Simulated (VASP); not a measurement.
# Mg6AlCo (Amm2) in VASP: single point with PBE

Aim: the single point of Mg6AlCo with PBE.

All numbers are computed with VASP 6.6.1; they aren't measurements. Logs are shortened: lines on timing, memory, paths and dates and some standing lists are left out, and cuts for length are marked.

## 1. The cell of the first run

It takes space group Amm2 (No. 38, orthorhombic). Conventional cell: a = 4.738 Å, b = 6.122 Å, c = 10.579 Å, α = 90.00°, β = 90.00°, γ = 90.00°. Co (site symmetry mm2) has 2 Al at 2.77 Å and 10 Mg at 2.84 to 3.27 Å within 3.6 Å. Within 3.6 Å of Al (site symmetry mm2) lie 2 Co at 2.77 Å and 10 Mg at 2.83 to 3.28 Å. Within 3.9 Å of Mg (site symmetry mm2) lie 10 Mg at 2.95 to 3.08 Å and 2 Co at 3.07 Å. Mg (site symmetry m) has 2 Co at 2.84 to 3.27 Å and 8 Mg at 2.96 to 3.15 Å and 2 Al at 2.97 Å within 3.7 Å. Within 3.9 Å of Mg (site symmetry mm2) lie 10 Mg at 2.95 to 3.06 Å and 2 Al at 3.07 Å. Mg (site symmetry m) has 2 Al at 2.83 to 3.28 Å and 8 Mg at 2.89 to 3.23 Å and 2 Co at 2.95 Å within 3.7 Å.

## 2. Single point, PBE, collinear spin, ferromagnetic start

The input, INCAR:

```
ALGO = Normal
EDIFF = 1E-6
ENCUT = 520
GGA = PE
ISIF = 2
ISMEAR = -1
ISPIN = 2
LASPH = T
LCHARG = F
LMAXMIX = 4
LORBIT = 11
LREAL = F
LWAVE = F
MAGMOM = 2 0 0 0 0 0 0 0
NBANDS = 26
NELM = 150
PREC = Accurate
SIGMA = 0.05
```

The input, KPOINTS:

```
k-points
0
Gamma
  6 5 5
```

The input, POSCAR:

```
Mg6AlCo
1.0
    4.7376220000      0.0000000000      0.0000000000
    0.0000000000      3.0612175000      5.2893500000
    0.0000000000     -3.0612175000      5.2893500000
Co Al Mg
1 1 6
Direct
    0.5000000000      0.3169080000      0.3169080000
    0.0000000000      0.1820050000      0.1820050000
    0.5000000000      0.8338010000      0.8338010000
    0.5000000000      0.3314890000      0.8451750000
    0.5000000000      0.8451750000      0.3314890000
    0.0000000000      0.6671440000      0.6671440000
    0.0000000000      0.1756760000      0.6478020000
    0.0000000000      0.6478020000      0.1756760000
```

Potentials or basis: VASP PAW PBE potentials, release 64 (Co, Al, Mg).

Launch:

```console
$ cat potpaw_PBE.64/Co/POTCAR potpaw_PBE.64/Al/POTCAR potpaw_PBE.64/Mg/POTCAR > POTCAR
$ mpirun -np 1 vasp_std > vasp.out
```

OUTCAR:

```text
EDIFF = 1E-6
   ENCUT = 520
   GGA = PE
   ISIF = 2
   ISMEAR = -1
   ISPIN = 2
   LASPH = T
   LORBIT = 11
   LREAL = F
   NELM = 150
   PREC = Accurate

 ion  position               nearest neighbor table
   1  0.500  0.317  0.317-   2 2.77   2 2.77   5 2.84   4 2.84   8 2.95   7 2.95   7 2.95   8 2.95
                             3 3.07   3 3.07   5 3.27   4 3.27
   2  0.000  0.182  0.182-   1 2.77   1 2.77   8 2.83   7 2.83   5 2.97   4 2.97   4 2.97   5 2.97
                             6 3.07   6 3.07   8 3.28   7 3.28
   3  0.500  0.834  0.834-   6 2.95   6 2.95   8 2.98   7 2.98   7 2.98   8 2.98   4 3.04   5 3.04
                             1 3.07   1 3.07   4 3.08   5 3.08
   4  0.500  0.331  0.845-   1 2.84   6 2.96   6 2.96   2 2.97   2 2.97   5 2.98   7 3.02   7 3.02
                             3 3.04   3 3.08   5 3.15   1 3.27
   5  0.500  0.845  0.331-   1 2.84   6 2.96   6 2.96   2 2.97   2 2.97   4 2.98   8 3.02   8 3.02
                             3 3.04   3 3.08   4 3.15   1 3.27
   6  0.000  0.667  0.667-   3 2.95   3 2.95   5 2.96   4 2.96   4 2.96   5 2.96   7 3.05   8 3.05
                             8 3.06   7 3.06   2 3.07   2 3.07
   7  0.000  0.176  0.648-   2 2.83   8 2.89   1 2.95   1 2.95   3 2.98   3 2.98   4 3.02   4 3.02
                             6 3.05   6 3.06   8 3.23   2 3.28
   8  0.000  0.648  0.176-   2 2.83   7 2.89   1 2.95   1 2.95   3 2.98   3 2.98   5 3.02   5 3.02
                             6 3.05   6 3.06   7 3.23   2 3.28

  LATTYP: Found a base centered orthorhombic cell.
 ALAT       =     6.1224350000
 B/A-ratio  =     1.7278582786
 C/A-ratio  =     0.7738133602

  Lattice vectors:

 A1 = (   0.0000000000,   3.0612175000,  -5.2893500000)
 A2 = (   0.0000000000,   3.0612175000,   5.2893500000)
 A3 = (   4.7376220000,   0.0000000000,   0.0000000000)

Analysis of symmetry for initial positions (statically):
=====================================================================
 Subroutine PRICEL returns:
 Original cell was already a primitive cell.

 Routine SETGRP: Setting up the symmetry group for a
 base centered orthorhombic supercell.

 Subroutine GETGRP returns: Found  4 space group operations
 (whereof  4 operations were pure point group operations)
 out of a pool of  8 trial point group operations.

The static configuration has the point symmetry C_2v.

Analysis of symmetry for dynamics (positions and initial velocities):
=====================================================================
 Subroutine PRICEL returns:
 Original cell was already a primitive cell.

 Routine SETGRP: Setting up the symmetry group for a
 base centered orthorhombic supercell.

 Subroutine GETGRP returns: Found  4 space group operations
 (whereof  4 operations were pure point group operations)
 out of a pool of  8 trial point group operations.

The dynamic configuration has the point symmetry C_2v.

Analysis of structural, dynamic, and magnetic symmetry:
=====================================================================
 Subroutine PRICEL returns:
 Original cell was already a primitive cell.

 Routine SETGRP: Setting up the symmetry group for a
 base centered orthorhombic supercell.

 Subroutine GETGRP returns: Found  4 space group operations
 (whereof  4 operations were pure point group operations)
 out of a pool of  8 trial point group operations.

The overall configuration has the point symmetry C_2v.

 Subroutine INISYM returns: Found  4 space group operations
 (whereof  4 operations are pure point group operations),
 and found     1 'primitive' translations

----------------------------------------------------------------------------------------

                                     Primitive cell

  volume of cell :     153.4217

  direct lattice vectors                    reciprocal lattice vectors
     4.737622000  0.000000000  0.000000000     0.211076359  0.000000000  0.000000000
     0.000000000  3.061217500  5.289350000     0.000000000  0.163333706  0.094529574
     0.000000000 -3.061217500  5.289350000     0.000000000 -0.163333706  0.094529574

  length of vectors
     4.737622000  6.111323589  6.111323589     0.211076359  0.188716030  0.188716030

  position of ions in fractional coordinates (direct lattice)
     0.500000000  0.316908000  0.316908000
     0.000000000  0.182005000  0.182005000
     0.500000000  0.833801000  0.833801000
     0.500000000  0.331489000  0.845175000
     0.500000000  0.845175000  0.331489000
     0.000000000  0.667144000  0.667144000
     0.000000000  0.175676000  0.647802000
     0.000000000  0.647802000  0.175676000

  ion indices of the primitive-cell ions
   primitive index   ion index
                 1           1
                 2           2
                 3           3
                 4           4
                 5           5
                 6           6
                 7           7
                 8           8

----------------------------------------------------------------------------------------

 KPOINTS: k-points

Automatic generation of k-mesh.
 Grid dimensions read from file:
 generate k-points for:    6    5    5

 Generating k-lattice:

  Cartesian coordinates                     Fractional coordinates (reciprocal lattice)
     0.035179393  0.000000000  0.000000000     0.166666667  0.000000000  0.000000000
     0.000000000  0.032666741  0.018905915     0.000000000  0.200000000 -0.000000000
     0.000000000 -0.032666741  0.018905915     0.000000000 -0.000000000  0.200000000

  Length of vectors
     0.035179393  0.037743206  0.037743206

  Shift w.r.t. Gamma in fractional coordinates (k-lattice)
     0.000000000  0.000000000  0.000000000

 Subroutine IBZKPT returns following result:
 ===========================================

 Found     36 irreducible k-points:

 Following reciprocal coordinates:
            Coordinates               Weight
  0.000000  0.000000  0.000000      1.000000
  0.166667  0.000000  0.000000      2.000000
  0.333333  0.000000  0.000000      2.000000
  0.500000  0.000000  0.000000      1.000000
  0.000000  0.200000 -0.000000      4.000000
  0.166667  0.200000 -0.000000      8.000000
[... 16 lines left out ...]
  0.333333 -0.400000  0.200000      8.000000
  0.500000 -0.400000  0.200000      4.000000
 [... further k-points ...]
   k-points           NKPTS =     36   k-points in BZ     NKDIM =     36   number of bands    NBANDS=     26
   number of dos      NEDOS =    301   number of ions     NIONS =      8
   total plane-waves  NPLWV =  82944
   dimension x,y,z NGX =    36 NGY =   48 NGZ =   48
   dimension x,y,z NGXF=    72 NGYF=   96 NGZF=   96
   ions per type =               1   1   6
   NGX,Y,Z   is equivalent  to a cutoff of  12.63, 13.06, 13.06 a.u.
   NGXF,Y,Z  is equivalent  to a cutoff of  25.27, 26.11, 26.11 a.u.
 SYSTEM =  unknown system
   PREC   = accura    normal or accurate (medium, high low for compatibility)
   ISTART =      0    job   : 0-new  1-cont  2-samecut
   ICHARG =      2    charge: 1-file 2-atom 10-const
   ISPIN  =      2    spin polarized calculation?
   LNONCOLLINEAR =      F non collinear calculations
   LSORBIT =      F    spin-orbit coupling
   LASPH  =      T    aspherical Exc in radial PAW
   ENCUT  =  520.0 eV  38.22 Ry    6.18 a.u.   8.81 11.36 11.36*2*pi/ulx,y,z
   NELM   =    150;   NELMIN=  2; NELMDL= -5     # of ELM steps
   EDIFF  = 0.1E-05   stopping-criterion for ELM
   LREAL  =      F    real-space projection
   EDIFFG = 0.1E-04   stopping-criterion for IOM
   NSW    =      0    number of steps for IOM
   IBRION =     -1    ionic relax: 0-MD 1-quasi-New 2-CG
   NFREE  =      0    steps in history (QN), initial steepest desc. (CG)
   ISIF   =      2    stress and relaxation
   ISYM   =      2    0-nonsym 1-usesym 2-fastsym
   POTIM  = 0.5000    time-step for ionic-motion
   TEBEG  =    0.0;   TEEND  =   0.0 temperature during run
   PSTRESS=    0.0 pullay stress
   NELECT =      24.0000    total number of electrons
   NUPDOWN=      -1.0000    fix difference up-down
   EMIN   =  10.00;   EMAX   =-10.00  energy-range for DOS
   EFERMI =   0.00;   METHOD = LEGACY
   ISMEAR =    -1;   SIGMA  =   0.05  broadening in eV -4-tet -1-fermi 0-gaus
   EFERMI_NEDOS =   21; number of points for ismear=-14 and -15
   IALGO  =     38    algorithm
   IMIX   =      4    mixing-type and parameters
     AMIX     =   0.40;   BMIX     =  1.00
     AMIX_MAG =   1.60;   BMIX_MAG =  1.00
  volume/ion in A,a.u.               =      19.18       129.42
  Fermi-wavevector in a.u.,A,eV,Ry     =   0.882097  1.666921 10.586624  0.778095
  Thomas-Fermi vector in A             =   2.002682
   LORBIT       =     11    0 simple, 1 ext, 2 COOP (PROOUT), +10 PAW based schemes
   GGA     = PE    functional components
   LHFCALC =     F    Hartree Fock is set to
   AEXX    =    0.0000 exact exchange contribution
   IVDW    =     0    specifies the selected vdW correction
   LEPSILON=     F    determine dielectric tensor
   LRPA    =     F    only Hartree local field effects (RPA)
 spin polarized calculation
  energy-cutoff  :      520.00
  volume of cell :      153.42
 maximum number of plane-waves:      4159
 NGX is ok and might be reduce to    36

 number of electron      24.0000000 magnetization       0.3452305

 Free energy of the ion-electron system (eV)
  ---------------------------------------------------
  ext. energy  EPLUGINS =         0.00000000
  ---------------------------------------------------
  free energy    TOTEN  =       -19.15818533 eV

  energy without entropy =      -19.12117927  energy(sigma->0) =      -19.13968230

 E-fermi :   3.8936     XC(G=0):  -9.2832

 val. band max:        3.8875868718   @ k =   0.0000  -0.4000   0.4000
 cond. band min:       3.8937253456   @ k =   0.1667   0.2000   0.2000
 fundamental gap:      0.0061384738
 Fermi energy:         3.8935905430

 spin component 1

 k-point     1 :       0.0000    0.0000    0.0000
  band No.  band energies     occupation
      1      -3.9291      1.00000
      2       0.4009      1.00000
      3       0.9919      1.00000
      4       0.9939      1.00000
      5       1.6174      1.00000
      6       1.6844      1.00000
[... 16 lines left out ...]
     23       8.5161      0.00000
     24       8.6830      0.00000
[... 598 lines left out ...]
      2      -0.6844      1.00000
      3      -0.5441      1.00000
      4      -0.2601      1.00000
      5       0.2277      1.00000
      6       0.7494      1.00000
[... 16 lines left out ...]
     23       9.5869      0.00000
     24       9.8423      0.00000

 [... further k-points ...]

 spin component 2

 k-point     1 :       0.0000    0.0000    0.0000
  band No.  band energies     occupation
      1      -3.9487      1.00000
      2       0.4000      1.00000
      3       1.0020      1.00000
      4       1.0142      1.00000
      5       1.6270      1.00000
      6       1.6812      1.00000
[... 16 lines left out ...]
     23       8.5323      0.00000
     24       8.7068      0.00000
[... 598 lines left out ...]
      2      -0.6928      1.00000
      3      -0.5585      1.00000
      4      -0.2718      1.00000
      5       0.2114      1.00000
      6       0.7419      1.00000
[... 16 lines left out ...]
     23       9.5753      0.00000
     24       9.8493      0.00000

 [... further k-points ...]

 [bands above 24 left out]

------------------------ aborting loop because EDIFF is reached ----------------------------------------

  FORCE on cell =-STRESS in cart. coord.  units (eV):
  Direction    XX          YY          ZZ          XY          YZ          ZX
  --------------------------------------------------------------------------------------
  -------------------------------------------------------------------------------------
  Total        0.1353410     -0.5763512     -0.2180206      0.0000000      0.0000000      0.0000000
  in kB        1.4133613     -6.0188131     -2.2767812      0.0000000      0.0000000      0.0000000
  external PRESSURE =      -2.2940777 kB  Pullay stress =       0.0000000 kB

 VOLUME and BASIS-vectors are now :
 -----------------------------------------------------------------------------
  energy-cutoff  :      520.00
  volume of cell :      153.42
      direct lattice vectors                 reciprocal lattice vectors
     4.737622000  0.000000000  0.000000000     0.211076359  0.000000000  0.000000000
     0.000000000  3.061217500  5.289350000     0.000000000  0.163333706  0.094529574
     0.000000000 -3.061217500  5.289350000     0.000000000 -0.163333706  0.094529574

 POSITION                                       TOTAL-FORCE (eV/Angst)
 -----------------------------------------------------------------------------------
      2.36881      0.00000      3.35247         0.000000     -0.000000     -0.062147
      0.00000      0.00000      1.92538         0.000000     -0.000000      0.023119
      2.36881      0.00000      8.82053         0.000000     -0.000000      0.018323
      2.36881     -1.57250      6.22379         0.000000     -0.010045     -0.008041
      2.36881      1.57250      6.22379         0.000000      0.010045     -0.008041
      0.00000      0.00000      7.05752         0.000000     -0.000000      0.011668
      0.00000     -1.44528      4.35566         0.000000      0.003054      0.012559
      0.00000      1.44528      4.35566         0.000000     -0.003054      0.012559
 -----------------------------------------------------------------------------------
    total drift:                                0.000000     -0.000000     -0.000006

  FREE ENERGIE OF THE ION-ELECTRON SYSTEM (eV)
  ---------------------------------------------------
  free  energy   TOTEN  =       -19.1581853274 eV

  energy  without entropy=      -19.1211792745  energy(sigma->0) =      -19.13968230

 total charge

# of ion       s       p       d       tot
------------------------------------------
    1        0.353   0.243   7.352   7.948
    2        0.431   0.332   0.000   0.763
    3        0.211   0.155   0.015   0.381
    4        0.202   0.150   0.018   0.370
    5        0.202   0.150   0.018   0.370
    6        0.225   0.152   0.017   0.394
    7        0.206   0.149   0.018   0.373
    8        0.206   0.149   0.018   0.373
--------------------------------------------------
tot          2.036   1.480   7.455  10.971

 magnetization (x)

# of ion       s       p       d       tot
------------------------------------------
    1        0.003   0.001   0.467   0.471
    2       -0.002  -0.004   0.000  -0.006
    3       -0.001  -0.001  -0.000  -0.003
    4       -0.001  -0.001  -0.000  -0.003
    5       -0.001  -0.001  -0.000  -0.003
    6       -0.001   0.001  -0.000  -0.000
    7       -0.002  -0.002  -0.001  -0.005
    8       -0.002  -0.002  -0.001  -0.005
--------------------------------------------------
tot         -0.008  -0.011   0.464   0.445
```

It took 11 min on 1 thread of Intel Xeon 8481C, shared host; peak memory 0.49 GiB.

Results:

```
Free energy                                           : -19.1582 eV
Pressure                                              : -0.2 GPa
Largest force                                         : 0.062 eV/Å
Net moment                                            : 0.35 μB per cell
Site moments                                          : Co +0.47; Al -0.01; Mg -0.00, -0.01 (each value once) μB
Valence electrons inside the program's atomic spheres : Co 7.95; Al 0.76; Mg 0.38, 0.37, 0.39 (each value once)
```

Forces on the atoms (eV/Å):
```
Co   0.000  0.000 -0.062
Al   0.000  0.000  0.023
Mg   0.000  0.000  0.018
Mg   0.000 -0.010 -0.008
Mg   0.000  0.010 -0.008
Mg   0.000  0.000  0.012
Mg   0.000  0.003  0.013
Mg   0.000 -0.003  0.013
```
